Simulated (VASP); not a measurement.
# BP in VASP: single point with PBE+D3(BJ)

Aim: the single point of BP with PBE+D3(BJ).

Everything below comes from runs of VASP 6.6.1. Logs are shortened: lines on timing, memory, paths and dates and some standing lists are left out, and cuts for length are marked.

## 1. The cell of the first run

The cell holds a slab with vacuum, 2 atoms: a = 3.148 Å, b = 3.148 Å, c = 18.200 Å, α = 90.00°, β = 90.00°, γ = 120.00°.

## 2. Single point, PBE+D3(BJ)

The input, INCAR:

```
SYSTEM = BP
PREC = Accurate
ENCUT = 420
EDIFF = 1E-6
ISMEAR = 0
SIGMA = 0.04
LREAL = .FALSE.
LASPH = .TRUE.
NELM = 120
ALGO = Normal
ISIF = 2
LWAVE = .FALSE.
LCHARG = .FALSE.
LDIPOL = .TRUE.
IDIPOL = 3
DIPOL = 0.5 0.5 0.593
GGA = PE
IVDW = 12
NBANDS = 11
GGA_COMPAT = .FALSE.
NELMDL = -8
```

The input, KPOINTS:

```
Automatic mesh
0
G
  12 12 1
  0 0 0
```

The input, POSCAR:

```
BP
1.0
    3.1484574320      0.0000000000      0.0000000000
   -1.5742287160      2.7266441189      0.0000000000
    0.0000000000      0.0000000000     18.2000000000
B P
1 1
Direct
    0.3333333333      0.6666666667      0.5923828422
    0.0000000000      0.0000000000      0.5927233677
```

Potentials or basis: VASP PAW PBE potentials, release 64 (B, P).

Started as:

```bash
> cat potpaw_PBE.64/B/POTCAR potpaw_PBE.64/P/POTCAR > POTCAR
> mpirun -np 1 vasp_std > vasp.out
```

OUTCAR:

```text
SYSTEM = BP
   PREC = Accurate
   ENCUT = 420
   EDIFF = 1E-6
   ISMEAR = 0
   LREAL = .FALSE.
   LASPH = .TRUE.
   NELM = 120
   ISIF = 2
   GGA = PE
   IVDW = 12
   NELMDL = -8
 IVDW          = 12

 ion  position               nearest neighbor table
   1  0.333  0.667  0.592-   2 1.82   2 1.82   2 1.82
   2  0.000  0.000  0.593-   1 1.82   1 1.82   1 1.82

  LATTYP: Found a hexagonal cell.
 ALAT       =     3.1484574320
 C/A-ratio  =     5.7806085656

  Lattice vectors:

 A1 = (   3.1484574320,   0.0000000000,   0.0000000000)
 A2 = (  -1.5742287160,   2.7266441189,   0.0000000000)
 A3 = (   0.0000000000,   0.0000000000,  18.2000000000)

Analysis of symmetry for initial positions (statically):
=====================================================================
 Subroutine PRICEL returns:
 Original cell was already a primitive cell.

 Routine SETGRP: Setting up the symmetry group for a
 hexagonal supercell.

 Subroutine GETGRP returns: Found  6 space group operations
 (whereof  6 operations were pure point group operations)
 out of a pool of 24 trial point group operations.

The static configuration has the point symmetry C_3v.

Analysis of symmetry for dynamics (positions and initial velocities):
=====================================================================
 Subroutine PRICEL returns:
 Original cell was already a primitive cell.

 Routine SETGRP: Setting up the symmetry group for a
 hexagonal supercell.

 Subroutine GETGRP returns: Found  6 space group operations
 (whereof  6 operations were pure point group operations)
 out of a pool of 24 trial point group operations.

The dynamic configuration has the point symmetry C_3v.

 Subroutine INISYM returns: Found  6 space group operations
 (whereof  6 operations are pure point group operations),
 and found     1 'primitive' translations

----------------------------------------------------------------------------------------

                                     Primitive cell

  volume of cell :     156.2420

  direct lattice vectors                    reciprocal lattice vectors
     3.148457432  0.000000000  0.000000000     0.317615855  0.183375600  0.000000000
    -1.574228716  2.726644119  0.000000000     0.000000000  0.366751199  0.000000000
     0.000000000  0.000000000 18.200000000     0.000000000  0.000000000  0.054945055

  length of vectors
     3.148457432  3.148457432 18.200000000     0.366751199  0.366751199  0.054945055

  position of ions in fractional coordinates (direct lattice)
     0.333333333  0.666666667  0.592382842
     0.000000000  0.000000000  0.592723368

  ion indices of the primitive-cell ions
   primitive index   ion index
                 1           1
                 2           2

----------------------------------------------------------------------------------------

 KPOINTS: Automatic mesh

Automatic generation of k-mesh.
 Grid dimensions read from file:
 generate k-points for:   12   12    1

 Generating k-lattice:

  Cartesian coordinates                     Fractional coordinates (reciprocal lattice)
     0.026467988  0.015281300  0.000000000     0.083333333  0.000000000  0.000000000
     0.000000000  0.030562600  0.000000000     0.000000000  0.083333333  0.000000000
     0.000000000  0.000000000  0.054945055     0.000000000  0.000000000  1.000000000

  Length of vectors
     0.030562600  0.030562600  0.054945055

  Shift w.r.t. Gamma in fractional coordinates (k-lattice)
     0.000000000  0.000000000  0.000000000

 Subroutine IBZKPT returns following result:
 ===========================================

 Found     19 irreducible k-points:

 Following reciprocal coordinates:
            Coordinates               Weight
  0.000000  0.000000  0.000000      1.000000
  0.083333 -0.000000  0.000000      6.000000
  0.166667  0.000000  0.000000      6.000000
  0.250000  0.000000  0.000000      6.000000
  0.333333  0.000000  0.000000      6.000000
  0.416667 -0.000000  0.000000      6.000000
[... 11 lines left out ...]
  0.333333  0.250000  0.000000     12.000000
  0.333333  0.333333  0.000000      2.000000
   k-points           NKPTS =     19   k-points in BZ     NKDIM =     19   number of bands    NBANDS=     11
   number of dos      NEDOS =    301   number of ions     NIONS =      2
   total plane-waves  NPLWV =  72576
   dimension x,y,z NGX =    24 NGY =   24 NGZ =  126
   dimension x,y,z NGXF=    48 NGYF=   48 NGZF=  252
   ions per type =               1   1
   NGX,Y,Z   is equivalent  to a cutoff of  12.67, 12.67, 11.51 a.u.
   NGXF,Y,Z  is equivalent  to a cutoff of  25.35, 25.35, 23.02 a.u.
 SYSTEM =  BP
   PREC   = accura    normal or accurate (medium, high low for compatibility)
   ISTART =      0    job   : 0-new  1-cont  2-samecut
   ICHARG =      2    charge: 1-file 2-atom 10-const
   ISPIN  =      1    spin polarized calculation?
   LNONCOLLINEAR =      F non collinear calculations
   LSORBIT =      F    spin-orbit coupling
   LASPH  =      T    aspherical Exc in radial PAW
   ENCUT  =  420.0 eV  30.87 Ry    5.56 a.u.   5.26  5.26 30.41*2*pi/ulx,y,z
   NELM   =    120;   NELMIN=  2; NELMDL= -8     # of ELM steps
   EDIFF  = 0.1E-05   stopping-criterion for ELM
   LREAL  =      F    real-space projection
   EDIFFG = 0.1E-04   stopping-criterion for IOM
   NSW    =      0    number of steps for IOM
   IBRION =     -1    ionic relax: 0-MD 1-quasi-New 2-CG
   NFREE  =      0    steps in history (QN), initial steepest desc. (CG)
   ISIF   =      2    stress and relaxation
   ISYM   =      2    0-nonsym 1-usesym 2-fastsym
   POTIM  = 0.5000    time-step for ionic-motion
   TEBEG  =    0.0;   TEEND  =   0.0 temperature during run
   PSTRESS=    0.0 pullay stress
   NELECT =       8.0000    total number of electrons
   NUPDOWN=      -1.0000    fix difference up-down
   EMIN   =  10.00;   EMAX   =-10.00  energy-range for DOS
   EFERMI =   0.00;   METHOD = LEGACY
   ISMEAR =     0;   SIGMA  =   0.04  broadening in eV -4-tet -1-fermi 0-gaus
   EFERMI_NEDOS =   21; number of points for ismear=-14 and -15
   IALGO  =     38    algorithm
   IMIX   =      4    mixing-type and parameters
     AMIX     =   0.40;   BMIX     =  1.00
     AMIX_MAG =   1.60;   BMIX_MAG =  1.00
  volume/ion in A,a.u.               =      78.12       527.19
  Fermi-wavevector in a.u.,A,eV,Ry     =   0.607910  1.148782  5.028087  0.369554
  Thomas-Fermi vector in A             =   1.662545
   LORBIT       =      0    0 simple, 1 ext, 2 COOP (PROOUT), +10 PAW based schemes
   GGA     = PE    functional components
   LHFCALC =     F    Hartree Fock is set to
   AEXX    =    0.0000 exact exchange contribution
   IVDW    =    12    specifies the selected vdW correction
   LEPSILON=     F    determine dielectric tensor
   LRPA    =     F    only Hartree local field effects (RPA)
 non-spin polarized calculation
 Gauss-broadening in eV      SIGMA  =   0.04
  energy-cutoff  :      420.00
  volume of cell :      156.24
 maximum number of plane-waves:      3076
 NGX is ok and might be reduce to    24
   NGX = 11   NGY = 11   NGZ = 61

 dipolmoment           0.000000      0.000000      0.000027 electrons x Angstroem

 number of electron       8.0000001 magnetization

 dipolmoment           0.000000      0.000000     -0.000181 electrons x Angstroem

 Free energy of the ion-electron system (eV)
  ---------------------------------------------------
  ext. energy  EPLUGINS =         0.00000000
  ---------------------------------------------------
  free energy    TOTEN  =       -12.12750592 eV

  energy without entropy =      -12.12750592  energy(sigma->0) =      -12.12750592

 E-fermi :  -3.0343     XC(G=0):  -2.3814

 val. band max:       -3.2146142862   @ k =   0.3333   0.3333   0.0000
 cond. band min:      -2.3755621137   @ k =   0.3333   0.3333   0.0000
 fundamental gap:      0.8390521725
 Fermi energy:        -3.0342829837

 k-point     1 :       0.0000    0.0000    0.0000
  band No.  band energies     occupation
      1     -17.2187      2.00000
      2      -7.6220      2.00000
      3      -4.8317      2.00000
      4      -4.8317      2.00000
      5       0.4264      0.00000
      6       1.6147      0.00000
      7       1.6201      0.00000
      8       1.6201      0.00000
      9       1.9586      0.00000
     10       3.0388      0.00000
     11       3.3063      0.00000

 k-point     2 :       0.0833   -0.0000    0.0000
  band No.  band energies     occupation
      1     -17.1082      2.00000
      2      -7.5019      2.00000
      3      -5.3719      2.00000
      4      -5.0485      2.00000
      5       0.5519      0.00000
      6       1.4468      0.00000
      7       1.7521      0.00000
      8       2.0730      0.00000
      9       2.1062      0.00000
     10       3.4059      0.00000
     11       3.4429      0.00000

 k-point     3 :       0.1667    0.0000    0.0000
  band No.  band energies     occupation
      1     -16.7793      2.00000
      2      -7.1442      2.00000
      3      -6.6599      2.00000
      4      -5.5468      2.00000
      5       0.8225      0.00000
      6       1.1677      0.00000
      7       2.1615      0.00000
      8       2.5282      0.00000
      9       3.2751      0.00000
     10       3.7627      0.00000
     11       3.9420      0.00000
[... 197 lines left out ...]
 k-point    18 :       0.3333    0.2500    0.0000
  band No.  band energies     occupation
      1     -13.8430      2.00000
      2     -11.1911      2.00000
      3      -9.2674      2.00000
      4      -3.7611      2.00000
      5      -1.8767      0.00000
      6       3.5034      0.00000
      7       3.5196      0.00000
      8       4.9739      0.00000
      9       6.1430      0.00000
     10       6.8590      0.00000
     11       7.1413      0.00000

 k-point    19 :       0.3333    0.3333    0.0000
  band No.  band energies     occupation
      1     -13.5603      2.00000
      2     -11.2495      2.00000
      3      -9.7444      2.00000
      4      -3.2146      2.00000
      5      -2.3756      0.00000
      6       3.1309      0.00000
      7       4.3145      0.00000
      8       5.4479      0.00000
      9       6.7738      0.00000
     10       7.7556      0.00000
     11       7.8218      0.00000

------------------------ aborting loop because EDIFF is reached ----------------------------------------

 vacuum level on the upper side and lower side of the slab       (xc-potential included)        -0.217        -0.216

 Edisp (eV)   -0.26716

 E8    (eV) :    -0.1048

  FORCE on cell =-STRESS in cart. coord.  units (eV):
  Direction    XX          YY          ZZ          XY          YZ          ZX
  --------------------------------------------------------------------------------------
  -------------------------------------------------------------------------------------
  Total       1.91758     1.91758    -0.00566     0.00000    -0.00000     0.00000
  in kB      19.66376    19.66376    -0.05803     0.00000    -0.00000     0.00000
  external pressure =       13.09 kB  Pullay stress =        0.00 kB

 VOLUME and BASIS-vectors are now :
 -----------------------------------------------------------------------------
  energy-cutoff  :      420.00
  volume of cell :      156.24
      direct lattice vectors                 reciprocal lattice vectors
     3.148457432  0.000000000  0.000000000     0.317615855  0.183375600  0.000000000
    -1.574228716  2.726644119  0.000000000     0.000000000  0.366751199  0.000000000
     0.000000000  0.000000000 18.200000000     0.000000000  0.000000000  0.054945055

 POSITION                                       TOTAL-FORCE (eV/Angst)
 -----------------------------------------------------------------------------------
     -0.00000      1.81776     10.78137        -0.000000      0.000000      0.013767
      0.00000      0.00000     10.78757         0.000000     -0.000000     -0.013767
 -----------------------------------------------------------------------------------
    total drift:                                0.000000     -0.000000      0.000132

  FREE ENERGIE OF THE ION-ELECTRON SYSTEM (eV)
  ---------------------------------------------------
  free  energy   TOTEN  =       -12.3946695493 eV

  energy  without entropy=      -12.3946695493  energy(sigma->0) =      -12.39466955

 vacuum level on the upper side and lower side of the slab         1.680         1.681
```

Wall time 59 s (1 thread of Intel Xeon 8259CL, shared host); peak memory 0.26 GiB.

What came out:

- Free energy: -12.3947 eV
- Largest force: 0.014 eV/Å
- Band gap on the k mesh: 0.84 eV
- Dispersion energy per atom: -0.134 eV

Forces in eV/Å, atoms in the order of the input:
```
B    0.000  0.000  0.014
P    0.000  0.000 -0.014
```

Levels at points of the mesh, in eV from the valence-band top:
```csv
k point,band 1,band 2,band 3,band 4,band 5,band 6,band 7,band 8
"(0.00, 0.00, 0.00)",-14.00,-4.41,-1.62,-1.62,3.64,4.83,4.83,4.83
"(0.50, 0.00, 0.00)",-11.04,-8.54,-3.71,-1.14,1.42,3.04,7.91,8.87
```
